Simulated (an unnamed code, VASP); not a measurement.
**Two plane-wave programs on SrLi2SnS4**

The input POSCAR:

```
SrLi2SnS4
1.0
   -3.3295000000      3.3295000000      3.9590000000
    3.3295000000     -3.3295000000      3.9590000000
    3.3295000000      3.3295000000     -3.9590000000
Li Sr Sn S
2 1 1 4
Direct
    0.2500000000      0.7500000000      0.5000000000
    0.7500000000      0.2500000000      0.5000000000
    0.5000000000      0.5000000000      0.0000000000
    0.0000000000      0.0000000000      0.0000000000
    0.0348985534      0.0348985534      0.4187765165
    0.9651014466      0.3838779632      0.0000000000
    0.6161220368      0.6161220368      0.5812234835
    0.3838779632      0.9651014466      0.0000000000
```

INCAR.step1

```
SYSTEM = SrLi2SnS4
PREC = Accurate ; ENCUT = 520
ISMEAR = -1 ; SIGMA = 0.02
LREAL = .FALSE. ; LASPH = .TRUE.
NELM = 80 ; NBANDS = 37
GGA = PE ; ALGO = Normal
EDIFF = 1E-4 ; LWAVE = .TRUE.
LCHARG = .FALSE.
```

File INCAR.step2:

```
SYSTEM = SrLi2SnS4
PREC = Accurate ; ENCUT = 520
EDIFF = 1E-8 ; ISMEAR = -1
SIGMA = 0.02 ; LREAL = .FALSE.
LASPH = .TRUE. ; NELM = 80
ALGO = Normal ; ISIF = 2
LWAVE = .FALSE. ; LCHARG = .FALSE.
METAGGA = R2SCAN ; LMIXTAU = .TRUE.
LEFG = .TRUE. ; NBANDS = 37
ISTART = 1
```

Contents of KPOINTS:

```
Automatic mesh
0
G
  6 6 6
  0 0 0
```

Input for the unnamed code:

```yaml
crystal:
  lattice:
    - [-3.3295, 3.3295, 3.959]
    - [3.3295, -3.3295, 3.959]
    - [3.3295, 3.3295, -3.959]
  atoms:
    - { symbol: Li, position: [0.25, 0.75, 0.5] }
    - { symbol: Li, position: [0.75, 0.25, 0.5] }
    - { symbol: Sr, position: [0.5, 0.5, 0.0] }
    - { symbol: Sn, position: [0.0, 0.0, 0.0] }
    - { symbol: S, position: [0.0348985534, 0.0348985534, 0.4187765165] }
    - { symbol: S, position: [0.9651014466, 0.3838779632, 0.0] }
    - { symbol: S, position: [0.6161220368, 0.6161220368, 0.5812234835] }
    - { symbol: S, position: [0.3838779632, 0.9651014466, 0.0] }
kpoints:
  mp_grid: { grid: [6, 6, 6] }
scf:
  occupations: { method: fermi_dirac, width: 0.02 }
hamiltonian:
  xc: r2scan
  pseudopotentials: { kind: paw }
output:
  forces: true
  stress: true
  populations: true
  efg:
    quadrupole_moments_barn: { Li: -0.0401, Sr: 0.305, Sn: -0.132, S: -0.0694 }
    contact_densities: true
```

Alike in both runs: task electric field gradients; functional r2SCAN; k mesh 6 × 6 × 6; occupations fermi-dirac, width 0.02 eV; no spin polarisation.

|  | VASP | unnamed code |
| --- | --- | --- |
| version | VASP 6.6.1 | unnamed code |
| potentials or method | VASP PAW PBE potentials, release 64 (Li_sv, Sr_sv, Sn_d, S) | plane-wave PAW, scalar-relativistic |
| plane-wave cutoff (eV) | 520 | 500 |
| valence electrons in the cell | 54 | 54 |

The unnamed code gave:

* gap on the k mesh at the Fermi level (eV): 2.86
* rms of the force components (eV/Å): 0.104
* size of Vzz on the site where it differs most (V/Å²): 134.1

Estimate VASP's values.

gap on the k mesh at the Fermi level (eV): 2.87; rms of the force components (eV/Å): 0.109; size of Vzz on the site where it differs most (V/Å²): 130.9.

VASP's potentials were made for PBE, not for r2SCAN. Atom by atom the forces differ by 0.005 eV/Å (rms over components). With one functional, cell and mesh, what is left measures potentials, basis and numerics.

Noted on VASP's run: the cutoff is under 1.25 times that of the potentials, so the pressure is a little rough.

How long it took:

|  | unnamed code | VASP |
| --- | --- | --- |
| wall time | 53 s | not given |
| run on | 1 thread | 1 core |
| processor | Arm Neoverse V1 | Intel Xeon 6975P-C (Granite Rapids) |
| launch command | `dft run input.yaml --threads 1 --pin off --max-ram 3072MiB --backend cpu --events-out ev --progress --plain --runs-dir out` | `mpirun -np 1 vasp_std > vasp.out` |

Each run was timed once on a shared host, so it is rough. A time includes anything else that the run computed. The unnamed code was a development build. These times show the scale of the cost.
